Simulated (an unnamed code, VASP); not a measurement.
# Two plane-wave programs on AlGa2P3

File INCAR:

```
ALGO = Normal
EDIFF = 1E-6
EDIFFG = -0.01
ENCUT = 600
GGA = PE
IBRION = 2
ISIF = 3
ISMEAR = 0
LASPH = True
LCHARG = False
LREAL = False
LWAVE = False
NELM = 80
NSW = 100
PREC = Accurate
SIGMA = 0.02
```

File KPOINTS:

```
k-points
0
Gamma
  10 10 10
```

The input POSCAR:

```
AlGa2P3
1.0
   -1.9484181258      1.9484181258      8.2441097391
    1.9484181258     -1.9484181258      8.2441097391
    1.9484181258      1.9484181258     -8.2441097391
Al Ga P
1 2 3
Direct
    0.5000000000      0.5000000000      0.0000000000
    0.8333175153      0.8333175153      0.0000000000
    0.1666824847      0.1666824847      0.0000000000
    0.4170313967      0.9170313967      0.5000000000
    0.0829686033      0.5829686033      0.5000000000
    0.7500000000      0.2500000000      0.5000000000
```

Input for the unnamed code:

```yaml
crystal:
  lattice:
    - [-1.9484181258, 1.9484181258, 8.2441097391]
    - [1.9484181258, -1.9484181258, 8.2441097391]
    - [1.9484181258, 1.9484181258, -8.2441097391]
  atoms:
    - { symbol: Al, position: [0.5, 0.5, 0.0] }
    - { symbol: Ga, position: [0.8333175153, 0.8333175153, 0.0] }
    - { symbol: Ga, position: [0.1666824847, 0.1666824847, 0.0] }
    - { symbol: P, position: [0.4170313967, 0.9170313967, 0.5] }
    - { symbol: P, position: [0.0829686033, 0.5829686033, 0.5] }
    - { symbol: P, position: [0.75, 0.25, 0.5] }
basis:
  ecutwfc: 420
kpoints:
  mp_grid: { grid: [10, 10, 10] }
hamiltonian:
  xc: pbe
scf:
  occupations: { method: gaussian, width: 0.02 }
output:
  forces: true
  stress: true
  eigenvalues: true
  write_density: true
  write_potential: true
  elf: true
  volumetric_format: npy
relax:
  adjacent_minimum: "off"
  f_tol: 0.01
  max_steps: 80
  cell: { stress_tol: 0.05 }
```

Alike in both runs: task relaxation of cell and atoms; functional PBE; k mesh 10 × 10 × 10; occupations gaussian, width 0.02 eV; no spin polarisation.

|  | VASP | unnamed code |
| --- | --- | --- |
| version | VASP 6.6.1 | unnamed code |
| potentials or method | VASP PAW PBE potentials, release 64 (Al, Ga_d, P) | scalar-relativistic, plane waves, PAW |
| plane-wave cutoff (eV) | 600 | 420 |
| valence electrons in the cell | 44 | 44 |

The unnamed code gave:

* gap on the k mesh at the Fermi level, each at its own relaxed structure (eV): 1.67
* relaxed volume (Å³/atom): 20.88
* relaxed length of the cell vector where the two differ most in proportion (Å): 8.705

Question: What did VASP give for the same quantities?

Answer: gap on the k mesh at the Fermi level, each at its own relaxed structure (eV): 1.68; relaxed volume (Å³/atom): 20.86; relaxed length of the cell vector where the two differ most in proportion (Å): 8.696.

Time and hardware:

|  | unnamed code | VASP |
| --- | --- | --- |
| wall time | 65 s | not given |
| run on | 1 thread | 1 core |
| processor | AMD EPYC 9R45 (Zen 5) | virtual AMD Turin |
| launch command | `dft run input.yaml --threads 1 --pin off --max-ram 2560MiB --backend cpu --events-out ev --progress --plain --runs-dir out` | `mpirun -np 1 vasp_std > vasp.out` |

Each run was timed once on a shared host, so it is rough. The unnamed code's time covers its whole relaxation, of 3 steps. The unnamed code was a development build. These times show the scale of the cost.
